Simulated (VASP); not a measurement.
# Si (P2_1/m) in VASP: a series of runs

Si is run at these levels: LDA; tasks: single point.

All numbers are computed with VASP 6.6.1; they aren't measurements. Logs are shortened: lines on timing, memory, paths and dates and some standing lists are left out, and cuts for length are marked.

**1. The cell of the first run**

It takes space group P2_1/m (No. 11, monoclinic). The conventional cell has a = 2.651 Å, b = 4.542 Å, c = 2.651 Å, α = 90.00°, β = 120.00°, γ = 90.00°. Within 4.0 Å of Si (site symmetry m) lie 18 Si at 2.62 to 4.00 Å.

**2. Single point, LDA (atoms displaced along a vibrational mode)**

INCAR reads:

```
ALGO = Normal
EDIFF = 1E-7
ENCUT = 520
ISIF = 2
ISMEAR = 0
LASPH = T
LCHARG = F
LREAL = F
LWAVE = F
NBANDS = 11
NELM = 80
PREC = Accurate
SIGMA = 0.15
```

KPOINTS reads:

```
k-points
0
Gamma
  24 24 14
```

POSCAR reads:

```
Si
1.0
    2.6510666862      0.0000000000      0.0000000000
   -1.3255333431      2.2958910974      0.0000000000
    0.0000000000      0.0000000000      4.5417424135
Si
2
Direct
    0.2842964680      0.6666666667      0.2500000000
    0.7157035320      0.3333333333      0.7500000000
```

Potentials or basis: VASP PAW LDA potentials, release 64 (Si).

The run is started by

```bash
cat potpaw_LDA.64/Si/POTCAR > POTCAR
mpirun -np 1 vasp_std > vasp.out
```

OUTCAR:

```text
EDIFF = 1E-7
   ENCUT = 520
   ISIF = 2
   ISMEAR = 0
   LASPH = T
   LREAL = F
   NELM = 80
   PREC = Accurate

 ion  position               nearest neighbor table
   1  0.284  0.667  0.250-   2 2.62   2 2.62   2 2.75   2 2.75   2 2.87   2 2.87
   2  0.716  0.333  0.750-   1 2.62   1 2.62   1 2.75   1 2.75   1 2.87   1 2.87

  LATTYP: Found a hexagonal cell.
 ALAT       =     2.6510666862
 C/A-ratio  =     1.7131754690

  Lattice vectors:

 A1 = (   2.6510666862,   0.0000000000,   0.0000000000)
 A2 = (  -1.3255333431,   2.2958910974,   0.0000000000)
 A3 = (   0.0000000000,   0.0000000000,   4.5417424135)

Analysis of symmetry for initial positions (statically):
=====================================================================
 Subroutine PRICEL returns:
 Original cell was already a primitive cell.

 Routine SETGRP: Setting up the symmetry group for a
 hexagonal supercell.

 Subroutine GETGRP returns: Found  4 space group operations
 (whereof  2 operations were pure point group operations)
 out of a pool of 24 trial point group operations.

The static configuration has the point symmetry S_2 .
 The point group associated with its full space group is C_2h.

Analysis of symmetry for dynamics (positions and initial velocities):
=====================================================================
 Subroutine PRICEL returns:
 Original cell was already a primitive cell.

 Routine SETGRP: Setting up the symmetry group for a
 hexagonal supercell.

 Subroutine GETGRP returns: Found  4 space group operations
 (whereof  2 operations were pure point group operations)
 out of a pool of 24 trial point group operations.

The dynamic configuration has the point symmetry S_2 .
 The point group associated with its full space group is C_2h.

 Subroutine INISYM returns: Found  4 space group operations
 (whereof  2 operations are pure point group operations),
 and found     1 'primitive' translations

----------------------------------------------------------------------------------------

                                     Primitive cell

  volume of cell :      27.6436

  direct lattice vectors                    reciprocal lattice vectors
     2.651066686  0.000000000  0.000000000     0.377206656  0.217780364  0.000000000
    -1.325533343  2.295891097  0.000000000     0.000000000  0.435560729  0.000000000
     0.000000000  0.000000000  4.541742413     0.000000000  0.000000000  0.220179814

  length of vectors
     2.651066686  2.651066686  4.541742413     0.435560729  0.435560729  0.220179814

  position of ions in fractional coordinates (direct lattice)
     0.284296468  0.666666667  0.250000000
     0.715703532  0.333333333  0.750000000

  ion indices of the primitive-cell ions
   primitive index   ion index
                 1           1
                 2           2

----------------------------------------------------------------------------------------

 KPOINTS: k-points

Automatic generation of k-mesh.
 Grid dimensions read from file:
 generate k-points for:   24   24   14

 Generating k-lattice:

  Cartesian coordinates                     Fractional coordinates (reciprocal lattice)
     0.015716944  0.009074182  0.000000000     0.041666667 -0.000000000  0.000000000
     0.000000000  0.018148364  0.000000000     0.000000000  0.041666667  0.000000000
     0.000000000  0.000000000  0.015727130     0.000000000  0.000000000  0.071428571

  Length of vectors
     0.018148364  0.018148364  0.015727130

  Shift w.r.t. Gamma in fractional coordinates (k-lattice)
     0.000000000  0.000000000  0.000000000

 Subroutine IBZKPT returns following result:
 ===========================================

 Found   2320 irreducible k-points:

 Following reciprocal coordinates:
            Coordinates               Weight
  0.000000  0.000000  0.000000      1.000000
  0.041667 -0.000000  0.000000      2.000000
  0.000000  0.041667  0.000000      2.000000
 -0.041667  0.041667  0.000000      2.000000
  0.083333 -0.000000  0.000000      2.000000
  0.000000  0.083333  0.000000      2.000000
[... 16 lines left out ...]
  0.333333 -0.000000  0.000000      2.000000
  0.000000  0.333333  0.000000      2.000000
 [... further k-points ...]
   k-points           NKPTS =   2320   k-points in BZ     NKDIM =   2320   number of bands    NBANDS=     11
   number of dos      NEDOS =    301   number of ions     NIONS =      2
   total plane-waves  NPLWV =  14400
   dimension x,y,z NGX =    20 NGY =   20 NGZ =   36
   dimension x,y,z NGXF=    40 NGYF=   40 NGZF=   72
   ions per type =               2
   NGX,Y,Z   is equivalent  to a cutoff of  12.54, 12.54, 13.18 a.u.
   NGXF,Y,Z  is equivalent  to a cutoff of  25.08, 25.08, 26.35 a.u.
 SYSTEM =  unknown system
   PREC   = accura    normal or accurate (medium, high low for compatibility)
   ISTART =      0    job   : 0-new  1-cont  2-samecut
   ICHARG =      2    charge: 1-file 2-atom 10-const
   ISPIN  =      1    spin polarized calculation?
   LNONCOLLINEAR =      F non collinear calculations
   LSORBIT =      F    spin-orbit coupling
   LASPH  =      T    aspherical Exc in radial PAW
   ENCUT  =  520.0 eV  38.22 Ry    6.18 a.u.   4.93  4.93  8.44*2*pi/ulx,y,z
   NELM   =     80;   NELMIN=  2; NELMDL= -5     # of ELM steps
   EDIFF  = 0.1E-06   stopping-criterion for ELM
   LREAL  =      F    real-space projection
   EDIFFG = 0.1E-05   stopping-criterion for IOM
   NSW    =      0    number of steps for IOM
   IBRION =     -1    ionic relax: 0-MD 1-quasi-New 2-CG
   NFREE  =      0    steps in history (QN), initial steepest desc. (CG)
   ISIF   =      2    stress and relaxation
   ISYM   =      2    0-nonsym 1-usesym 2-fastsym
   POTIM  = 0.5000    time-step for ionic-motion
   TEBEG  =    0.0;   TEEND  =   0.0 temperature during run
   PSTRESS=    0.0 pullay stress
   NELECT =       8.0000    total number of electrons
   NUPDOWN=      -1.0000    fix difference up-down
   EMIN   =  10.00;   EMAX   =-10.00  energy-range for DOS
   EFERMI =   0.00;   METHOD = LEGACY
   ISMEAR =     0;   SIGMA  =   0.15  broadening in eV -4-tet -1-fermi 0-gaus
   EFERMI_NEDOS =   21; number of points for ismear=-14 and -15
   IALGO  =     38    algorithm
   IMIX   =      4    mixing-type and parameters
     AMIX     =   0.40;   BMIX     =  1.00
     AMIX_MAG =   1.60;   BMIX_MAG =  1.00
  volume/ion in A,a.u.               =      13.82        93.27
  Fermi-wavevector in a.u.,A,eV,Ry     =   1.082863  2.046314 15.954074  1.172591
  Thomas-Fermi vector in A             =   2.218915
   LORBIT       =      0    0 simple, 1 ext, 2 COOP (PROOUT), +10 PAW based schemes
   GGA     = CA    functional components
   LHFCALC =     F    Hartree Fock is set to
   AEXX    =    0.0000 exact exchange contribution
   IVDW    =     0    specifies the selected vdW correction
   LEPSILON=     F    determine dielectric tensor
   LRPA    =     F    only Hartree local field effects (RPA)
 non-spin polarized calculation
 Gauss-broadening in eV      SIGMA  =   0.15
  energy-cutoff  :      520.00
  volume of cell :       27.64
 maximum number of plane-waves:       771
   NGX =  9   NGY =  9   NGZ = 17

 number of electron       8.0000001 magnetization

 Free energy of the ion-electron system (eV)
  ---------------------------------------------------
  ext. energy  EPLUGINS =         0.00000000
  ---------------------------------------------------
  free energy    TOTEN  =       -11.10757267 eV

  energy without entropy =      -11.09951074  energy(sigma->0) =      -11.10354171

 E-fermi :  10.7214     XC(G=0): -11.4458

 val. band max:       10.7192602315   @ k =   0.3750   0.2500   0.0000
 cond. band min:      10.7229652384   @ k =   0.4583  -0.1667  -0.2857
 fundamental gap:      0.0037050069
 Fermi energy:        10.7214482287

 k-point     1 :       0.0000    0.0000    0.0000
  band No.  band energies     occupation
      1      -4.0835      2.00000
      2       2.3341      2.00000
      3       3.3375      2.00000
      4      19.6329      0.00000
      5      20.3055      0.00000
      6      20.8444      0.00000
      7      21.1733      0.00000
      8      21.6618      0.00000
      9      21.6629      0.00000
     10      23.2340      0.00000
     11      24.9128      0.00000

 k-point     2 :       0.0417   -0.0000    0.0000
  band No.  band energies     occupation
      1      -4.0357      2.00000
      2       2.3811      2.00000
      3       3.3828      2.00000
      4      18.9516      0.00000
      5      19.6451      0.00000
      6      20.8607      0.00000
      7      21.1605      0.00000
      8      21.5195      0.00000
      9      22.4789      0.00000
     10      23.4125      0.00000
     11      24.1736      0.00000

 k-point     3 :       0.0000    0.0417    0.0000
  band No.  band energies     occupation
      1      -4.0358      2.00000
      2       2.3811      2.00000
      3       3.3826      2.00000
      4      18.9160      0.00000
      5      19.7117      0.00000
      6      20.7662      0.00000
      7      21.1689      0.00000
      8      21.5903      0.00000
      9      22.4879      0.00000
     10      23.3412      0.00000
     11      24.2918      0.00000
[... 267 lines left out ...]
 k-point    23 :       0.3333   -0.0000    0.0000
  band No.  band energies     occupation
      1      -1.0474      2.00000
      2       5.2885      2.00000
      3       6.2268      2.00000
      4       7.8370      2.00000
      5      13.7777      0.00000
      6      14.7264      0.00000
      7      15.3643      0.00000
      8      17.3067      0.00000
      9      20.3227      0.00000
     10      23.0481      0.00000
     11      23.3408      0.00000

 k-point    24 :       0.0000    0.3333    0.0000
  band No.  band energies     occupation
      1      -1.0523      2.00000
      2       5.2916      2.00000
      3       6.1999      2.00000
      4       7.8305      2.00000
      5      13.7930      0.00000
      6      14.9022      0.00000
      7      15.4231      0.00000
      8      17.1350      0.00000
      9      20.7073      0.00000
     10      23.0143      0.00000
     11      23.1704      0.00000

 [... further k-points ...]

------------------------ aborting loop because EDIFF is reached ----------------------------------------

  FORCE on cell =-STRESS in cart. coord.  units (eV):
  Direction    XX          YY          ZZ          XY          YZ          ZX
  --------------------------------------------------------------------------------------
  -------------------------------------------------------------------------------------
  Total        0.0821254      0.0413281      0.0787065     -0.0304754      0.0000000      0.0000000
  in kB        4.7598528      2.3953119      4.5616978     -1.7663031      0.0000000      0.0000000
  external PRESSURE =       3.9056208 kB  Pullay stress =       0.0000000 kB

 VOLUME and BASIS-vectors are now :
 -----------------------------------------------------------------------------
  energy-cutoff  :      520.00
  volume of cell :       27.64
      direct lattice vectors                 reciprocal lattice vectors
     2.651066686  0.000000000  0.000000000     0.377206656  0.217780364  0.000000000
    -1.325533343  2.295891097  0.000000000     0.000000000  0.435560729  0.000000000
     0.000000000  0.000000000  4.541742413     0.000000000  0.000000000  0.220179814

 POSITION                                       TOTAL-FORCE (eV/Angst)
 -----------------------------------------------------------------------------------
     -0.13000      1.53059      1.13544        -0.143204     -0.064338     -0.000000
      1.45553      0.76530      3.40631         0.143204      0.064338      0.000000
 -----------------------------------------------------------------------------------
    total drift:                                0.000000      0.000000     -0.000000

  FREE ENERGIE OF THE ION-ELECTRON SYSTEM (eV)
  ---------------------------------------------------
  free  energy   TOTEN  =       -11.1075726732 eV

  energy  without entropy=      -11.0995107413  energy(sigma->0) =      -11.10354171
```

Wall time 3.2 min (1 thread of AMD EPYC 9R45 (Zen 5), shared host); peak memory 0.56 GiB.

Results:

```yaml
Free_energy: -11.1076 eV
Pressure: 0.4 GPa
Largest_force: 0.157 eV/Å
Band_gap_on_the_k_mesh: zero (bands 4 and 5 overlap by 12.60 eV)
```

Forces in eV/Å, atoms in the order of the input:
```
Si  -0.143 -0.064  0.000
Si   0.143  0.064  0.000
```

Stress tensor (GPa, compression positive):
```
 0.48 -0.18  0.00
-0.18  0.24  0.00
 0.00  0.00  0.46
```

Caveat: the cell differs from its parent crystal (atoms displaced along a vibrational mode).

**3. Single point, LDA (atoms displaced along a vibrational mode)**

INCAR reads:

```
  PREC = Accurate
  ENCUT = 520
  EDIFF = 1E-6
  ISMEAR = 0
  SIGMA = 0.15
  LREAL = False
  LASPH = True
  NELM = 100
  ALGO = Normal
  ISIF = 2
  LWAVE = False
  LCHARG = True
  LELF = True
  LVHAR = True
  NBANDS = 11
```

KPOINTS reads:

```
Automatic mesh
0
Gamma
  24 24 14
```

POSCAR reads:

```
Si
1.0
    2.6510666862      0.0000000000      0.0000000000
   -1.3255333431      2.2958910974      0.0000000000
    0.0000000000      0.0000000000      4.5417424135
Si
2
Direct
    0.3578517660      0.6666666667      0.2500000000
    0.6421482340      0.3333333333      0.7500000000
```

Potentials or basis: VASP PAW LDA potentials, release 64 (Si).

The run is started by

```bash
cat potpaw_LDA.64/Si/POTCAR > POTCAR
mpirun -np 1 vasp_std > vasp.out
```

Wall time 3.1 min (1 thread of AMD EPYC 9R45 (Zen 5), shared host); peak memory 0.56 GiB.

The run converged. Its results:

| Quantity | Value |
| --- | --- |
| Free energy | -11.0931 eV |
| Pressure | 0.1 GPa |
| Largest force | 0.079 eV/Å |
| Band gap on the k mesh | zero (bands 4 and 5 overlap by 12.79 eV) |

Forces on the atoms (eV/Å):
```
Si   0.077 -0.018  0.000
Si  -0.077  0.018  0.000
```

Stress tensor (GPa, compression positive):
```
 0.24  0.14  0.00
 0.14  0.15  0.00
 0.00  0.00 -0.06
```

Levels at points of the mesh, in eV from the Fermi level:
```
           k point  band 1  band 2  band 3  band 4  band 5  band 6  band 7  band 8
(0.00, 0.00, 0.00)  -14.82   -8.40   -7.39    9.05    9.40   10.28   10.41   10.69
(0.50, 0.00, 0.00)   -8.40   -7.70   -2.10   -1.83   -1.50    0.24    3.91    6.11
(0.00, 0.50, 0.00)   -8.32   -7.78   -2.03   -1.63   -1.56   -0.06    3.94    5.99
(0.50, 0.50, 0.00)   -8.24   -7.87   -1.96   -1.64   -1.38   -0.38    3.93    6.02
(0.00, 0.00, 0.50)  -13.08  -13.08    0.40    0.40   10.42   10.42   10.67   10.67
(0.50, 0.00, 0.50)   -6.70   -6.70   -6.02   -6.02    5.36    5.36    5.85    5.85
(0.00, 0.50, 0.50)   -6.64   -6.64   -6.08   -6.08    5.27    5.27    5.86    5.86
(0.50, 0.50, 0.50)   -6.59   -6.59   -6.13   -6.13    5.36    5.36    5.63    5.63
```

Caveat: the cell differs from its parent crystal (atoms displaced along a vibrational mode).
